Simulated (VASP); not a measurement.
Runs of VASP 6.6.1 on Ge. The structure is that of space group Fd-3m (No. 227), or close to it. The cells are those of the table. 

```tsv
task	cell	gap on the mesh (eV)	pressure (GPa)
relaxation of cell and atoms	relaxed to 40 GPa from a = 4.001 Å, angles 60.0°, 2 atoms	0.23	40.0
single point	a = 3.664 Å, angles 60.0°, 2 atoms	0.23	39.5
relaxation of cell and atoms	relaxed to 30 GPa from a = 4.001 Å, angles 60.0°, 2 atoms	0.33	30.0
single point	a = 3.802 Å, angles 60.0°, 2 atoms	0.44	(a)
relaxation of cell and atoms	relaxed to 20 GPa from a = 4.001 Å, angles 60.0°, 2 atoms	0.44	20.0
```

Alike in all rows: level PBE; potentials or basis VASP PAW PBE potentials, release 64 (Ge_d); no spin polarisation; k mesh 6 × 6 × 6; cutoff (eV) 500; smearing gaussian 0.01 eV.

**Question.** Fill in the values left out.

**Answer.** (a) 19.8.

Caveats: the cell is relaxed towards a set pressure, so the run minimises the enthalpy, not the energy (at least some runs); the cell stands under pressure (at least some runs).

A k mesh can miss the band edges, and the runs leave out spin-orbit coupling on Ge.

Wall-clock times with 2 atoms in the input: PBE single point (2 runs), 11 to 12 s each; PBE cell relaxation (3 runs), 61 s to 4.9 min each. They ran on one MPI rank of Intel Xeon (Emerald Rapids) or Intel Xeon 8481C. The times give a sense of scale, and aren't a controlled comparison. The hosts were shared with other jobs.
